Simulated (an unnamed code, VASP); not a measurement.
## InSb: VASP beside the unnamed code

The input INCAR:

```
SYSTEM = InSb
PREC = Accurate
ENCUT = 400
EDIFF = 1E-6
ISMEAR = 0
SIGMA = 0.05
LREAL = .FALSE.
LASPH = .TRUE.
NELM = 120
ALGO = Normal
ISIF = 2
LWAVE = .FALSE.
LCHARG = .TRUE.
LDIPOL = .TRUE.
IDIPOL = 3
DIPOL = 0.5 0.5 0.400
GGA = PE
IVDW = 12
LELF = .TRUE.
LVHAR = .TRUE.
LVACPOTAV = .TRUE.
NBANDS = 26
GGA_COMPAT = .FALSE.
NELMDL = -8
```

File KPOINTS:

```
Automatic mesh
0
G
  6 6 1
  0 0 0
```

File POSCAR:

```
InSb
1.0
    4.6453219063      0.0000000000      0.0000000000
   -2.3226609532      4.0229667796      0.0000000000
    0.0000000000      0.0000000000     19.0491162848
In Sb
2 2
Direct
    0.3333333333      0.6666666667      0.2768925374
    0.2222222222      0.7777777778      0.5642842494
    0.6666666667      0.3333333333      0.2362314310
    0.5555555556      0.4444444444      0.5236231431
```

Input for the unnamed code:

```yaml
crystal:
  lattice:
    - [4.6453219063, 0.0, 0.0]
    - [-2.3226609532, 4.0229667796, 0.0]
    - [0.0, 0.0, 19.0491162848]
  atoms:
    - { symbol: In, position: [0.3333333333, 0.6666666667, 0.2768925374] }
    - { symbol: Sb, position: [0.6666666667, 0.3333333333, 0.236231431] }
    - { symbol: In, position: [0.2222222222, 0.7777777778, 0.5642842494] }
    - { symbol: Sb, position: [0.5555555556, 0.4444444444, 0.5236231431] }
basis:
  ecutwfc: 420
kpoints:
  mp_grid: { grid: [6, 6, 1] }
hamiltonian:
  xc: pbe
  pseudopotentials: { kind: paw, paw: { folder: soft_1 } }
  dispersion: d3bj
scf:
  occupations: { method: gaussian, width: 0.05 }
output:
  forces: true
  eigenvalues: true
efield:
  axis: 3
  dipole_correction: true
  ramp_width: 0.04
```

Alike in both runs: task single point; functional PBE; dispersion D3(BJ); k mesh 6 × 6 × 1; occupations gaussian, width 0.05 eV; no spin polarisation.

|  | VASP | unnamed code |
| --- | --- | --- |
| version | VASP 6.6.1 | unnamed code |
| potentials or method | VASP PAW PBE potentials, release 64 (In_d, Sb), cutoff 400 eV | scalar-relativistic, plane waves, PAW |
| valence electrons in the cell | 36 | 56 |

|  | VASP | unnamed code | unnamed code less VASP |
| --- | --- | --- | --- |
| gap on the k mesh at the Fermi level (eV) | 0.13 | 0.13 | +0.006 |
| least direct gap on the mesh (eV) | 0.13 | 0.13 | +0.006 |
| rms of the force components (eV/Å) | 0.038 | 0.036 | -0.0012 |

VASP's potentials hold 36 valence electrons a cell and the unnamed code's 56, so a difference there can come from the potentials and not from the codes.

Spin-orbit coupling is off throughout.

Run times:

- unnamed code: 7.6 s of wall time on 1 thread of an Intel Xeon Platinum 8559C (Emerald Rapids), started by `dft run input.yaml --threads 1 --pin off --max-ram 3072MiB --backend cpu --events-out ev --progress --plain --runs-dir out`.

Each time is that of a single run on a shared host, so it is rough. A run may also have computed things that aren't shown. The unnamed code was a development build. These times show the scale of the cost.
